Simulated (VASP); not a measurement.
Here is a VASP 6.6.1 calculation.

Contents of POSCAR:

```
N
1.0
   14.0000000000      0.0000000000      0.0000000000
    0.0000000000     14.0000000000      0.0000000000
    0.0000000000      0.0000000000     14.0000000000
N
2
Direct
    0.5000000000      0.5000000000      0.4607857143
    0.5000000000      0.5000000000      0.5392142857
```

Contents of INCAR.step1:

```
SYSTEM = N
ALGO = Normal
EDIFF = 1E-5
ENCUT = 520
GGA = PE
GGA_COMPAT = .FALSE.
ISIF = 2
ISMEAR = 0
LASPH = .TRUE.
LCHARG = .FALSE.
LREAL = .FALSE.
LWAVE = .TRUE.
NBANDS = 12
NELM = 120
NELMDL = -8
PREC = Accurate
SIGMA = 0.01
```

The input INCAR.step2:

```
SYSTEM = N
AEXX = 0.25
ALGO = Normal
EDIFF = 1E-6
ENCUT = 520
GGA = PE
GGA_COMPAT = .FALSE.
ISIF = 2
ISMEAR = 0
ISTART = 1
LASPH = .TRUE.
LCHARG = .FALSE.
LHFCALC = .TRUE.
LREAL = .FALSE.
LWAVE = .FALSE.
NBANDS = 12
NELM = 120
PREC = Accurate
PRECFOCK = Normal
SIGMA = 0.01
```

File KPOINTS:

```
k-points
0
G
  1 1 1
  0 0 0
```

Potentials or basis: VASP PAW PBE potentials, release 64 (N).

Command:

```sh
$ cat potpaw_PBE.64/N/POTCAR > POTCAR
$ cp INCAR.step1 INCAR
$ mpirun -np 1 vasp_gam > vasp.out
$ cp INCAR.step2 INCAR
$ mpirun -np 1 vasp_gam > vasp.out
```

**Question.** Predict the largest force.

**Answer.** 0.761 eV/Å.

**Question.** Estimate the gap between the frontier levels.

**Answer.** 11.51 eV.

Forces on the atoms (eV/Å):
```
N    0.000  0.000 -0.761
N    0.000  0.000  0.761
```

Caveat: the standard files for N, O and F lose accuracy on very short bonds; the PAW data sets were made with another functional, which shifts forces and pressure a little.

The PBE0 single point behind this (2 atoms in its input) took 4.8 min of wall time on one MPI rank of Intel Xeon 8481C. The host was shared with other jobs.
